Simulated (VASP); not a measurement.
# BeS (P1) in VASP: single point with PBE

Aim: the single point of BeS with PBE.

Program: VASP 6.6.1. These are calculated values, not measurements. Logs are shortened: lines on timing, memory, paths and dates and some standing lists are left out, and cuts for length are marked.

## 1. The cell of the first run

The typed cell holds 2 atoms: a = 3.339 Å, b = 3.339 Å, c = 3.339 Å, α = 60.00°, β = 60.00°, γ = 60.00°.

## 2. Single point, PBE

INCAR

```
SYSTEM = BeS
PREC     = Accurate       ! precision mode
ENCUT    = 600            ! plane-wave cutoff, eV
EDIFF    = 1E-6           ! SCF threshold, eV
ISMEAR   = 0              ! smearing method
SIGMA    = 0.01           ! smearing width, eV
LREAL    = .FALSE.        ! projectors in reciprocal space
LASPH    = .TRUE.         ! aspherical terms in the spheres
NELM     = 120            ! most SCF steps
ALGO     = Normal         ! electronic algorithm
ISIF     = 2              ! what is computed and relaxed
LWAVE    = .FALSE.        ! write WAVECAR
LCHARG   = .TRUE.         ! write CHGCAR
GGA      = PE             ! functional
LELF     = .TRUE.         ! ELF
LVHAR    = .TRUE.       
NBANDS   = 11             ! bands
GGA_COMPAT= .FALSE.
```

KPOINTS

```
Automatic mesh
0
Gamma
  1 1 1
  0.5 0.5 0.5
```

POSCAR

```
BeS
1.0
    0.0000000000      2.3608025200      2.3608025200
    2.3608025200      0.0000000000      2.3608025200
    2.3608025200      2.3608025200      0.0000000000
Be S
1 1
Direct
    0.0000000000      0.0000000000      0.0000000000
    0.2445238200      0.2020671100      0.2514428100
```

Potentials or basis: VASP PAW PBE potentials, release 64 (Be, S).

On the command line:

```bash
$ cat potpaw_PBE.64/Be/POTCAR potpaw_PBE.64/S/POTCAR > POTCAR
$ mpirun -np 1 vasp_std > vasp.out
```

OUTCAR:

```text
SYSTEM = BeS
   PREC = Accurate
   ENCUT = 600
   EDIFF = 1E-6
   ISMEAR = 0
   LREAL = .FALSE.
   LASPH = .TRUE.
   NELM = 120
   ISIF = 2
   GGA = PE

 ion  position               nearest neighbor table
   1  0.000  0.000  0.000-   2 1.90   2 2.05   2 2.07   2 2.18
   2  0.245  0.202  0.251-   1 1.90   1 2.05   1 2.07   1 2.18

  LATTYP: Found a face centered cubic cell.
 ALAT       =     4.7216050400

  Lattice vectors:

 A1 = (   0.0000000000,   2.3608025200,   2.3608025200)
 A2 = (   2.3608025200,   0.0000000000,   2.3608025200)
 A3 = (   2.3608025200,   2.3608025200,   0.0000000000)

Analysis of symmetry for initial positions (statically):
=====================================================================
 Subroutine PRICEL returns:
 Original cell was already a primitive cell.

 Routine SETGRP: Setting up the symmetry group for a
 face centered cubic supercell.

 Subroutine GETGRP returns: Found  1 space group operations
 (whereof  1 operations were pure point group operations)
 out of a pool of 48 trial point group operations.

The static configuration has the point symmetry C_1 .

Analysis of symmetry for dynamics (positions and initial velocities):
=====================================================================
 Subroutine PRICEL returns:
 Original cell was already a primitive cell.

 Routine SETGRP: Setting up the symmetry group for a
 face centered cubic supercell.

 Subroutine GETGRP returns: Found  1 space group operations
 (whereof  1 operations were pure point group operations)
 out of a pool of 48 trial point group operations.

The dynamic configuration has the point symmetry C_1 .

 Subroutine INISYM returns: Found  1 space group operations
 (whereof  1 operations are pure point group operations),
 and found     1 'primitive' translations

----------------------------------------------------------------------------------------

                                     Primitive cell

  volume of cell :      26.3153

  direct lattice vectors                    reciprocal lattice vectors
     0.000000000  2.360802520  2.360802520    -0.211792387  0.211792387  0.211792387
     2.360802520  0.000000000  2.360802520     0.211792387 -0.211792387  0.211792387
     2.360802520  2.360802520  0.000000000     0.211792387  0.211792387 -0.211792387

  length of vectors
     3.338678942  3.338678942  3.338678942     0.366835174  0.366835174  0.366835174

[... 66 lines left out ...]
   ISYM   =      2    0-nonsym 1-usesym 2-fastsym
   POTIM  = 0.5000    time-step for ionic-motion
   TEBEG  =    0.0;   TEEND  =   0.0 temperature during run
   PSTRESS=    0.0 pullay stress
   NELECT =       8.0000    total number of electrons
   NUPDOWN=      -1.0000    fix difference up-down
   EMIN   =  10.00;   EMAX   =-10.00  energy-range for DOS
   EFERMI =   0.00;   METHOD = LEGACY
   ISMEAR =     0;   SIGMA  =   0.01  broadening in eV -4-tet -1-fermi 0-gaus
   EFERMI_NEDOS =   21; number of points for ismear=-14 and -15
   IALGO  =     38    algorithm
   IMIX   =      4    mixing-type and parameters
     AMIX     =   0.40;   BMIX     =  1.00
     AMIX_MAG =   1.60;   BMIX_MAG =  1.00
  volume/ion in A,a.u.               =      13.16        88.79
  Fermi-wavevector in a.u.,A,eV,Ry     =   1.100783  2.080179 16.486504  1.211724
  Thomas-Fermi vector in A             =   2.237200
   LORBIT       =      0    0 simple, 1 ext, 2 COOP (PROOUT), +10 PAW based schemes
   GGA     = PE    functional components
   LHFCALC =     F    Hartree Fock is set to
   AEXX    =    0.0000 exact exchange contribution
   IVDW    =     0    specifies the selected vdW correction
   LEPSILON=     F    determine dielectric tensor
   LRPA    =     F    only Hartree local field effects (RPA)
 non-spin polarized calculation
 Gauss-broadening in eV      SIGMA  =   0.01
  energy-cutoff  :      600.00
  volume of cell :       26.32
 maximum number of plane-waves:       886
 NGX is ok and might be reduce to    28
   NGX = 13   NGY = 13   NGZ = 13

 number of electron       8.0000000 magnetization

 Free energy of the ion-electron system (eV)
  ---------------------------------------------------
  ext. energy  EPLUGINS =         0.00000000
  ---------------------------------------------------
  free energy    TOTEN  =        -8.21522284 eV

  energy without entropy =       -8.21522284  energy(sigma->0) =       -8.21522284

 E-fermi :   4.8483     XC(G=0):  -9.9470

 val. band max:        4.7337814509   @ k =   0.0000   0.0000   0.5000
 cond. band min:      10.7121907731   @ k =   0.5000   0.0000   0.0000
 fundamental gap:      5.9784093221
 Fermi energy:         4.8482700339

 k-point     1 :       0.5000    0.5000    0.5000
  band No.  band energies     occupation
      1      -7.0766      2.00000
      2      -1.2695      2.00000
      3       4.0468      2.00000
      4       4.5624      2.00000
      5      10.9761      0.00000
      6      11.6833      0.00000
      7      12.4418      0.00000
      8      16.9631      0.00000
      9      19.9046      0.00000
     10      20.1830      0.00000
     11      20.7902      0.00000
[... 29 lines left out ...]
 k-point     4 :       0.0000    0.5000    0.0000
  band No.  band energies     occupation
      1      -7.0411      2.00000
      2      -0.9374      2.00000
      3       3.6859      2.00000
      4       4.4337      2.00000
      5      10.9104      0.00000
      6      10.9780      0.00000
      7      11.9871      0.00000
      8      16.3551      0.00000
      9      20.2696      0.00000
     10      20.9575      0.00000
     11      22.0617      0.00000

------------------------ aborting loop because EDIFF is reached ----------------------------------------

  FORCE on cell =-STRESS in cart. coord.  units (eV):
  Direction    XX          YY          ZZ          XY          YZ          ZX
  --------------------------------------------------------------------------------------
  -------------------------------------------------------------------------------------
  Total        4.1067188      4.2549671      4.0623938      1.0145897      0.8945136      0.4058621
  in kB      250.0325651    259.0584770    247.3338870     61.7720548     54.4613718     24.7104214
  external PRESSURE =     252.1416430 kB  Pullay stress =       0.0000000 kB

 VOLUME and BASIS-vectors are now :
 -----------------------------------------------------------------------------
  energy-cutoff  :      600.00
  volume of cell :       26.32
      direct lattice vectors                 reciprocal lattice vectors
     0.000000000  2.360802520  2.360802520    -0.211792387  0.211792387  0.211792387
     2.360802520  0.000000000  2.360802520     0.211792387 -0.211792387  0.211792387
     2.360802520  2.360802520  0.000000000     0.211792387  0.211792387 -0.211792387

 POSITION                                       TOTAL-FORCE (eV/Angst)
 -----------------------------------------------------------------------------------
      0.00000      0.00000      0.00000        -1.425360     -0.655469     -1.610634
      1.07065      1.17088      1.05431         1.425360      0.655469      1.610634
 -----------------------------------------------------------------------------------
    total drift:                               -0.000043      0.000021     -0.000007

  FREE ENERGIE OF THE ION-ELECTRON SYSTEM (eV)
  ---------------------------------------------------
  free  energy   TOTEN  =        -8.2152228435 eV

  energy  without entropy=       -8.2152228435  energy(sigma->0) =       -8.21522284
```

stdout:

```text
POSCAR found type information on POSCAR BeS
 POSCAR found :  2 types and       2 ions
 scaLAPACK will be used
 LDA part: xc-table for (Slater+PW92), standard interpolation
 POSCAR, INCAR and KPOINTS ok, starting setup
 FFT: planning ... GRIDC
 FFT: planning ... GRID_SOFT
 FFT: planning ... GRID
 WAVECAR not read
 entering main loop
```

Run time: 10 s. Hardware: 1 thread of AMD EPYC 7R13, shared host; peak memory 0.11 GiB.

Results:

| Item | Value |
| --- | --- |
| Free energy | -8.2152 eV |
| Pressure | 25.2 GPa |
| Largest force | 2.248 eV/Å |
| Band gap on the k mesh | 5.98 eV, indirect (least direct gap 5.98 eV) |

Forces in eV/Å, atoms in the order of the input:
```
Be  -1.425 -0.655 -1.611
S    1.425  0.655  1.611
```

Caveat: the k points lie up to 2.30 Å⁻¹ apart; forces of over 1 eV/Å act on the atoms, so gaps and moduli don't describe the material at rest.
